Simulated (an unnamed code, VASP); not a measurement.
# TiO2 in VASP and in the unnamed code

File INCAR:

```
ALGO = Normal
EDIFF = 1E-6
ENCUT = 520
GGA = PE
ISIF = 2
ISMEAR = 0
LASPH = True
LCHARG = True
LDAU = True
LDAUJ = 0 0
LDAUL = 2 -1
LDAUPRINT = 1
LDAUTYPE = 2
LDAUU = 4 0
LELF = True
LMAXMIX = 4
LREAL = False
LVHAR = True
LWAVE = False
NBANDS = 33
NELM = 150
PREC = Accurate
SIGMA = 0.05
```

The input KPOINTS:

```
k-points
0
Gamma
  6 6 6
```

The input POSCAR:

```
TiO2
1.0
    2.6992577421     -2.6993327510     -0.0201419663
    2.6992577421      2.6993327510     -0.0201419663
   -2.6626393613      0.0000000000      4.9098560589
Ti O
2 4
Direct
    0.1250069486      0.8749930514      0.2500000000
    0.8749930514      0.1250069486      0.7500000000
    0.3148847788      0.0649080541      0.6297792795
    0.6851152212      0.9350919459      0.3702207205
    0.9350919459      0.6851152212      0.8702207205
    0.0649080541      0.3148847788      0.1297792795
```

Input for the unnamed code:

```yaml
crystal:
  lattice:
    - [2.6992577421, -2.699332751, -0.0201419663]
    - [2.6992577421, 2.699332751, -0.0201419663]
    - [-2.6626393613, 0.0, 4.9098560589]
  atoms:
    - { symbol: Ti, position: [0.1250069486, 0.8749930514, 0.25] }
    - { symbol: Ti, position: [0.8749930514, 0.1250069486, 0.75] }
    - { symbol: O, position: [0.3148847788, 0.0649080541, 0.6297792795] }
    - { symbol: O, position: [0.6851152212, 0.9350919459, 0.3702207205] }
    - { symbol: O, position: [0.9350919459, 0.6851152212, 0.8702207205] }
    - { symbol: O, position: [0.0649080541, 0.3148847788, 0.1297792795] }
basis:
  ecutwfc: 520.0
kpoints:
  mp_grid: { grid: [6, 6, 6] }
hamiltonian:
  xc: pbe
  pseudopotentials: { kind: paw, paw: { folder: soft_1 } }
  hubbard: { sites: [{ species: Ti, l: d, u_eff: 4.0 }] }
scf:
  occupations: { method: gaussian, width: 0.05 }
output:
  forces: true
  stress: true
  eigenvalues: true
```

Alike in both runs: task single point; functional PBE; k mesh 6 × 6 × 6; occupations gaussian, width 0.05 eV; no spin polarisation; Hubbard terms Ti d U = 4.0 eV.

```csv
,VASP,unnamed code
version,VASP 6.6.1,unnamed code
potentials or method,"VASP PAW PBE potentials, release 64 (Ti_sv, O)","scalar-relativistic, plane waves, PAW"
plane-wave cutoff (eV),520,520
valence electrons in the cell,48,48
```

```tsv
	VASP	unnamed code	unnamed code less VASP
gap on the k mesh at the Fermi level (eV)	2.77	2.81	+0.035
least direct gap on the mesh (eV)	3.00	3.02	+0.015
pressure (GPa)	16.8	12.3	-4.47
traceless stress, the component that is largest in VASP (GPa)	21.99	20.48	-1.506
rms of the force components (eV/Å)	1.658	1.522	-0.1362
```

The programs project onto different local orbitals, so the same U acts differently, and such runs can settle in different states. Atom by atom the forces differ by 0.136 eV/Å (rms over components).

How long it took:

- unnamed code: 8 s of wall time on 4 threads of an Arm Neoverse N1, started by `dft run input.yaml --threads 4 --pin off --max-ram 8192MiB --backend cpu --events-out ev --progress --plain --runs-dir out`.

Each run was timed once on a host shared with other jobs, which can slow it. A run may also have computed things that aren't shown. The unnamed code was a development build. These times show the scale of the cost.
